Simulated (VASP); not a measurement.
# La: relaxation of cell and atoms with PBEsol

Crystal: La.

```
La
1.0
    -2.51706    2.51706    1.38438
     2.51706   -2.51706    1.38438
     2.51706    2.51706   -1.38438
La
2
Direct
  0.62500 0.87500 0.75000
  0.37500 0.12500 0.25000
```

```
Program                : VASP 6.6.1
Task                   : relaxation of cell and atoms
Functional             : PBEsol
Potentials or basis    : VASP PAW PBE potentials, release 64 (La)
Cutoff                 : 600 eV
k mesh                 : 16 × 16 × 16
Occupations            : fermi-dirac, width 0.1 eV
Spin                   : no spin polarisation
Target pressure        : 75 GPa
Dipole correction      : no
Further INCAR settings : ALGO = Normal; EDIFF = 1e-06; IBRION = 2; EDIFFG = -0.005; NSW = 60; ISIF = 3
```

The relaxed volume is 18.07 Å³/atom and the relaxed cell is a = 3.838 Å, b = 3.838 Å, c = 3.838 Å, α = 97.89°, β = 97.89°, γ = 136.50°. The space group after relaxing (to 0.1 Å) is I4_1/amd (No. 141), the energy change on relaxing (the run minimises the enthalpy) is -269.2 meV/atom and the ionic steps are 13. The pressure after relaxing is 75.0 GPa and the band gap on the k mesh is zero (bands 11 and 12 overlap by 3.33 eV).

Step by step:
```tsv
step	energy change (eV)	largest force (eV/Å)	pressure (GPa)	volume (Å³)
1	0.0000	0.0000	84.32	35.08
2	-2.1264	0.0000	44.16	40.51
3	-0.5627	0.0000	73.36	36.21
4	-0.5340	0.0000	73.92	36.15
5	-0.5154	0.0000	76.35	36.11
6	-0.5324	0.0000	75.13	36.13
7	-0.5326	0.0000	75.11	36.13
8	-0.5553	0.0000	74.65	36.18
9	-0.5392	0.0000	74.96	36.14
10	-0.5386	0.0000	75.00	36.14
11	-0.5390	0.0000	74.97	36.14
12	-0.5381	0.0000	75.03	36.14
13	-0.5385	0.0000	75.02	36.14
```

Final structure:
```
La
1.0
    -2.52056    2.52056    1.42220
     2.52056   -2.52056    1.42220
     2.52056    2.52056   -1.42220
La
2
Direct
  0.62500 0.87500 0.75000
  0.37500 0.12500 0.25000
```

Levels at points of the mesh, in eV from the Fermi level:
```
           k point  band 9  band 10  band 11  band 12  band 13  band 14
(0.00, 0.00, 0.00)   -5.92    -1.34    -0.92    -0.83     0.50     1.14
(0.50, 0.00, 0.00)   -3.18    -2.97    -1.11     0.59     1.35     1.66
(0.50, 0.50, 0.00)   -1.75    -1.75    -0.17    -0.17     1.98     1.98
(0.50, 0.50, 0.50)   -0.53    -0.53     0.94     0.94     2.04     2.04
```

Run time: 11 min on 1 thread of Intel(R) Xeon(R) 6975P-C (Granite Rapids), on a shared host, peak memory 0.39 GiB.

Caveat: the cell is relaxed towards a set pressure, so the run minimises the enthalpy, not the energy; the PAW data sets were made with another functional, which shifts forces and pressure a little; spin-orbit coupling is left out, which moves the levels of the heavy elements.
